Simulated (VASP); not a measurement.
# SnO2 (P6_3mc) in VASP: single point with PBE

Aim: the single point of SnO2 with PBE.

All numbers are computed with VASP 6.6.1; they aren't measurements. Logs are shortened: lines on timing, memory, paths and dates and some standing lists are left out, and cuts for length are marked.

## (1) The cell of the first run

It takes space group P6_3mc (No. 186, hexagonal). Conventional cell: a = 3.061 Å, b = 3.061 Å, c = 10.275 Å, α = 90.00°, β = 90.00°, γ = 120.00°. Within 2.8 Å of Sn (site symmetry 3m) lie 6 O at 2.15 Å. Within 2.8 Å of O (site symmetry 3m) lie 3 Sn at 2.15 Å. O (site symmetry 3m) has 3 Sn at 2.15 Å within 2.8 Å.

## (2) Single point, PBE (S replaced by O, lengths x 0.866, strained)

File INCAR:

```
SYSTEM = SnO2
PREC = Accurate
ENCUT = 520
EDIFF = 1E-6
ISMEAR = 0
SIGMA = 0.02
LREAL = .False.
LASPH = .True.
NELM = 60
ALGO = Normal
ISIF = 2
LWAVE = .False.
LCHARG = .True.
GGA = PE
LELF = .True.
LVHAR = .True.
NBANDS = 35
```

File KPOINTS:

```
Automatic mesh
0
Gamma
  12 12 4
  0 0 0
```

File POSCAR:

```
SnO2
1.0
    3.0609555958      0.0000000000      0.0000000000
   -1.5304777979      2.6508653059      0.0000000000
    0.0000000000      0.0000000000     10.2749040026
Sn O
2 4
Direct
    0.3333333333      0.6666666667      0.6250100700
    0.6666666667      0.3333333333      0.1250100700
    0.6666666667      0.3333333333      0.7434041200
    0.3333333333      0.6666666667      0.2434041200
    0.0000000000      0.0000000000      0.0065878100
    0.0000000000      0.0000000000      0.5065878100
```

Potentials or basis: VASP PAW PBE potentials, release 64 (Sn_d, O).

Command:

```console
$ cat potpaw_PBE.64/Sn_d/POTCAR potpaw_PBE.64/O/POTCAR > POTCAR
$ mpirun -np 1 vasp_std > vasp.out
```

OUTCAR:

```text
SYSTEM = SnO2
   PREC = Accurate
   ENCUT = 520
   EDIFF = 1E-6
   ISMEAR = 0
   LREAL = .False.
   LASPH = .True.
   NELM = 60
   ISIF = 2
   GGA = PE

 ion  position               nearest neighbor table
   1  0.333  0.667  0.625-   3 2.15   3 2.15   3 2.15   6 2.15   6 2.15   6 2.15
   2  0.667  0.333  0.125-   4 2.15   4 2.15   4 2.15   5 2.15   5 2.15   5 2.15
   3  0.667  0.333  0.743-   1 2.15   1 2.15   1 2.15
   4  0.333  0.667  0.243-   2 2.15   2 2.15   2 2.15
   5  0.000  0.000  0.007-   2 2.15   2 2.15   2 2.15
   6  0.000  0.000  0.507-   1 2.15   1 2.15   1 2.15

  LATTYP: Found a hexagonal cell.
 ALAT       =     3.0609555958
 C/A-ratio  =     3.3567634946

  Lattice vectors:

 A1 = (   3.0609555958,   0.0000000000,   0.0000000000)
 A2 = (  -1.5304777979,   2.6508653059,   0.0000000000)
 A3 = (   0.0000000000,   0.0000000000,  10.2749040026)

Analysis of symmetry for initial positions (statically):
=====================================================================
 Subroutine PRICEL returns:
 Original cell was already a primitive cell.

 Routine SETGRP: Setting up the symmetry group for a
 hexagonal supercell.

 Subroutine GETGRP returns: Found 12 space group operations
 (whereof  6 operations were pure point group operations)
 out of a pool of 24 trial point group operations.

The static configuration has the point symmetry C_3v.
 The point group associated with its full space group is C_6v.

Analysis of symmetry for dynamics (positions and initial velocities):
=====================================================================
 Subroutine PRICEL returns:
 Original cell was already a primitive cell.

 Routine SETGRP: Setting up the symmetry group for a
 hexagonal supercell.

 Subroutine GETGRP returns: Found 12 space group operations
 (whereof  6 operations were pure point group operations)
 out of a pool of 24 trial point group operations.

The dynamic configuration has the point symmetry C_3v.
 The point group associated with its full space group is C_6v.

 Subroutine INISYM returns: Found 12 space group operations
 (whereof  6 operations are pure point group operations),
 and found     1 'primitive' translations

----------------------------------------------------------------------------------------

                                     Primitive cell

  volume of cell :      83.3724

  direct lattice vectors                    reciprocal lattice vectors
     3.060955596  0.000000000  0.000000000     0.326695363  0.188617656  0.000000000
    -1.530477798  2.650865306  0.000000000     0.000000000  0.377235312  0.000000000
     0.000000000  0.000000000 10.274904003     0.000000000  0.000000000  0.097324510

  length of vectors
     3.060955596  3.060955596 10.274904003     0.377235312  0.377235312  0.097324510

  position of ions in fractional coordinates (direct lattice)
     0.333333333  0.666666667  0.625010070
     0.666666667  0.333333333  0.125010070
     0.666666667  0.333333333  0.743404120
     0.333333333  0.666666667  0.243404120
     0.000000000  0.000000000  0.006587810
     0.000000000  0.000000000  0.506587810

  ion indices of the primitive-cell ions
   primitive index   ion index
                 1           1
                 2           2
                 3           3
                 4           4
                 5           5
                 6           6

----------------------------------------------------------------------------------------

 KPOINTS: Automatic mesh

Automatic generation of k-mesh.
 Grid dimensions read from file:
 generate k-points for:   12   12    4

 Generating k-lattice:

  Cartesian coordinates                     Fractional coordinates (reciprocal lattice)
     0.027224614  0.015718138  0.000000000     0.083333333 -0.000000000  0.000000000
     0.000000000  0.031436276  0.000000000     0.000000000  0.083333333  0.000000000
     0.000000000  0.000000000  0.024331128     0.000000000  0.000000000  0.250000000

  Length of vectors
     0.031436276  0.031436276  0.024331128

  Shift w.r.t. Gamma in fractional coordinates (k-lattice)
     0.000000000  0.000000000  0.000000000

 Subroutine IBZKPT returns following result:
 ===========================================

 Found     57 irreducible k-points:

 Following reciprocal coordinates:
            Coordinates               Weight
  0.000000  0.000000  0.000000      1.000000
  0.083333  0.000000  0.000000      6.000000
  0.166667  0.000000  0.000000      6.000000
  0.250000  0.000000  0.000000      6.000000
  0.333333  0.000000  0.000000      6.000000
  0.416667  0.000000  0.000000      6.000000
[... 16 lines left out ...]
  0.250000  0.000000  0.250000     12.000000
  0.333333  0.000000  0.250000     12.000000
 [... further k-points ...]
   k-points           NKPTS =     57   k-points in BZ     NKDIM =     57   number of bands    NBANDS=     35
   number of dos      NEDOS =    301   number of ions     NIONS =      6
   total plane-waves  NPLWV =  46080
   dimension x,y,z NGX =    24 NGY =   24 NGZ =   80
   dimension x,y,z NGXF=    48 NGYF=   48 NGZF=  160
   ions per type =               2   4
   NGX,Y,Z   is equivalent  to a cutoff of  13.03, 13.03, 12.94 a.u.
   NGXF,Y,Z  is equivalent  to a cutoff of  26.07, 26.07, 25.89 a.u.
 SYSTEM =  SnO2
   PREC   = accura    normal or accurate (medium, high low for compatibility)
   ISTART =      0    job   : 0-new  1-cont  2-samecut
   ICHARG =      2    charge: 1-file 2-atom 10-const
   ISPIN  =      1    spin polarized calculation?
   LNONCOLLINEAR =      F non collinear calculations
   LSORBIT =      F    spin-orbit coupling
   LASPH  =      T    aspherical Exc in radial PAW
   ENCUT  =  520.0 eV  38.22 Ry    6.18 a.u.   5.69  5.69 19.10*2*pi/ulx,y,z
   NELM   =     60;   NELMIN=  2; NELMDL= -5     # of ELM steps
   EDIFF  = 0.1E-05   stopping-criterion for ELM
   LREAL  =      F    real-space projection
   EDIFFG = 0.1E-04   stopping-criterion for IOM
   NSW    =      0    number of steps for IOM
   IBRION =     -1    ionic relax: 0-MD 1-quasi-New 2-CG
   NFREE  =      0    steps in history (QN), initial steepest desc. (CG)
   ISIF   =      2    stress and relaxation
   ISYM   =      2    0-nonsym 1-usesym 2-fastsym
   POTIM  = 0.5000    time-step for ionic-motion
   TEBEG  =    0.0;   TEEND  =   0.0 temperature during run
   PSTRESS=    0.0 pullay stress
   NELECT =      52.0000    total number of electrons
   NUPDOWN=      -1.0000    fix difference up-down
   EMIN   =  10.00;   EMAX   =-10.00  energy-range for DOS
   EFERMI =   0.00;   METHOD = LEGACY
   ISMEAR =     0;   SIGMA  =   0.02  broadening in eV -4-tet -1-fermi 0-gaus
   EFERMI_NEDOS =   21; number of points for ismear=-14 and -15
   IALGO  =     38    algorithm
   IMIX   =      4    mixing-type and parameters
     AMIX     =   0.40;   BMIX     =  1.00
     AMIX_MAG =   1.60;   BMIX_MAG =  1.00
  volume/ion in A,a.u.               =      13.90        93.77
  Fermi-wavevector in a.u.,A,eV,Ry     =   1.398734  2.643224 26.619210  1.956457
  Thomas-Fermi vector in A             =   2.521863
   LORBIT       =      0    0 simple, 1 ext, 2 COOP (PROOUT), +10 PAW based schemes
   GGA     = PE    functional components
   LHFCALC =     F    Hartree Fock is set to
   AEXX    =    0.0000 exact exchange contribution
   IVDW    =     0    specifies the selected vdW correction
   LEPSILON=     F    determine dielectric tensor
   LRPA    =     F    only Hartree local field effects (RPA)
 non-spin polarized calculation
 Gauss-broadening in eV      SIGMA  =   0.02
  energy-cutoff  :      520.00
  volume of cell :       83.37
 maximum number of plane-waves:      2271
 NGX is ok and might be reduce to    24
   NGX = 11   NGY = 11   NGZ = 39

 number of electron      52.0000015 magnetization

 Free energy of the ion-electron system (eV)
  ---------------------------------------------------
  ext. energy  EPLUGINS =         0.00000000
  ---------------------------------------------------
  free energy    TOTEN  =       -35.31378833 eV

  energy without entropy =      -35.31378833  energy(sigma->0) =      -35.31378833

 E-fermi :   3.4256     XC(G=0): -10.2738

 val. band max:        3.3136885318   @ k =   0.1667   0.1667   0.0000
 cond. band min:       5.7661570319   @ k =   0.0000   0.0000   0.0000
 fundamental gap:      2.4524685000
 Fermi energy:         3.4256120556

 k-point     1 :       0.0000    0.0000    0.0000
  band No.  band energies     occupation
      1     -16.4057      2.00000
      2     -16.4057      2.00000
      3     -16.4056      2.00000
      4     -16.4056      2.00000
      5     -16.3984      2.00000
      6     -16.3984      2.00000
[... 27 lines left out ...]
     34      15.9445      0.00000
     35      16.0403      0.00000

 k-point     2 :       0.0833    0.0000    0.0000
  band No.  band energies     occupation
      1     -16.4496      2.00000
      2     -16.4489      2.00000
      3     -16.3817      2.00000
      4     -16.3817      2.00000
      5     -16.3693      2.00000
      6     -16.3692      2.00000
[... 27 lines left out ...]
     34      15.8863      0.00000
     35      16.0264      0.00000

 k-point     3 :       0.1667    0.0000    0.0000
  band No.  band energies     occupation
      1     -16.5900      2.00000
      2     -16.5872      2.00000
      3     -16.3163      2.00000
      4     -16.3163      2.00000
      5     -16.2971      2.00000
      6     -16.2969      2.00000
[... 27 lines left out ...]
     34      15.8213      0.00000
     35      16.0628      0.00000

 k-point     4 :       0.2500    0.0000    0.0000
  band No.  band energies     occupation
      1     -16.7898      2.00000
      2     -16.7854      2.00000
      3     -16.2946      2.00000
      4     -16.2933      2.00000
      5     -16.2302      2.00000
      6     -16.2301      2.00000
[... 27 lines left out ...]
     34      15.7065      0.00000
     35      15.8394      0.00000

 k-point     5 :       0.3333    0.0000    0.0000
  band No.  band energies     occupation
      1     -16.9765      2.00000
      2     -16.9721      2.00000
      3     -16.3409      2.00000
      4     -16.3399      2.00000
      5     -16.1734      2.00000
      6     -16.1732      2.00000
[... 638 lines left out ...]
 k-point    22 :       0.1667    0.0000    0.2500
  band No.  band energies     occupation
      1     -16.5896      2.00000
      2     -16.5876      2.00000
      3     -16.3163      2.00000
      4     -16.3163      2.00000
      5     -16.2971      2.00000
      6     -16.2969      2.00000
[... 27 lines left out ...]
     34      15.8414      0.00000
     35      15.9897      0.00000

 k-point    23 :       0.2500    0.0000    0.2500
  band No.  band energies     occupation
      1     -16.7892      2.00000
      2     -16.7861      2.00000
      3     -16.2944      2.00000
      4     -16.2934      2.00000
      5     -16.2302      2.00000
      6     -16.2301      2.00000
[... 27 lines left out ...]
     34      15.8085      0.00000
     35      15.9316      0.00000

 k-point    24 :       0.3333    0.0000    0.2500
  band No.  band energies     occupation
      1     -16.9759      2.00000
      2     -16.9728      2.00000
      3     -16.3407      2.00000
      4     -16.3400      2.00000
      5     -16.1734      2.00000
      6     -16.1732      2.00000
[... 27 lines left out ...]
     34      15.5632      0.00000
     35      15.5844      0.00000

 [... further k-points ...]
[... 5 lines left out ...]
  --------------------------------------------------------------------------------------
  -------------------------------------------------------------------------------------
  Total        6.4513589      6.4513589     -8.1622624     -0.0000000      0.0000000      0.0000000
  in kB      123.9764857    123.9764857   -156.8551093     -0.0000000      0.0000000      0.0000000
  external PRESSURE =      30.3659541 kB  Pullay stress =       0.0000000 kB

 VOLUME and BASIS-vectors are now :
 -----------------------------------------------------------------------------
  energy-cutoff  :      520.00
  volume of cell :       83.37
      direct lattice vectors                 reciprocal lattice vectors
     3.060955596  0.000000000  0.000000000     0.326695363  0.188617656  0.000000000
    -1.530477798  2.650865306  0.000000000     0.000000000  0.377235312  0.000000000
     0.000000000  0.000000000 10.274904003     0.000000000  0.000000000  0.097324510

 POSITION                                       TOTAL-FORCE (eV/Angst)
 -----------------------------------------------------------------------------------
     -0.00000      1.76724      6.42192         0.000000     -0.000000     -0.014213
      1.53048      0.88362      1.28447        -0.000000      0.000000     -0.014213
      1.53048      0.88362      7.63841         0.000000     -0.000000     -1.807085
     -0.00000      1.76724      2.50095        -0.000000      0.000000     -1.807085
      0.00000      0.00000      0.06769        -0.000000      0.000000      1.821299
      0.00000      0.00000      5.20514         0.000000      0.000000      1.821299
 -----------------------------------------------------------------------------------
    total drift:                                0.000000      0.000000     -0.000241

  FREE ENERGIE OF THE ION-ELECTRON SYSTEM (eV)
  ---------------------------------------------------
  free  energy   TOTEN  =       -35.3137883267 eV

  energy  without entropy=      -35.3137883267  energy(sigma->0) =      -35.31378833
```

It took 2.2 min on 1 thread of AMD EPYC 7R13 (Zen 3), shared host; peak memory 0.25 GiB.

Results:

- Free energy: -35.3138 eV
- Pressure: 3.0 GPa
- Largest force: 1.821 eV/Å
- Band gap on the k mesh: 2.45 eV, indirect (least direct gap 2.54 eV)

Forces in eV/Å, atoms in the order of the input:
```
Sn   0.000  0.000 -0.014
Sn   0.000  0.000 -0.014
O    0.000  0.000 -1.807
O    0.000  0.000 -1.807
O    0.000  0.000  1.821
O    0.000  0.000  1.821
```

Caveat: the cell differs from its parent crystal (S replaced by O, lengths x 0.866, strained); spin-orbit coupling is left out, which moves the levels of the heavy elements; forces of over 1 eV/Å act on the atoms, so gaps and moduli don't describe the material at rest.
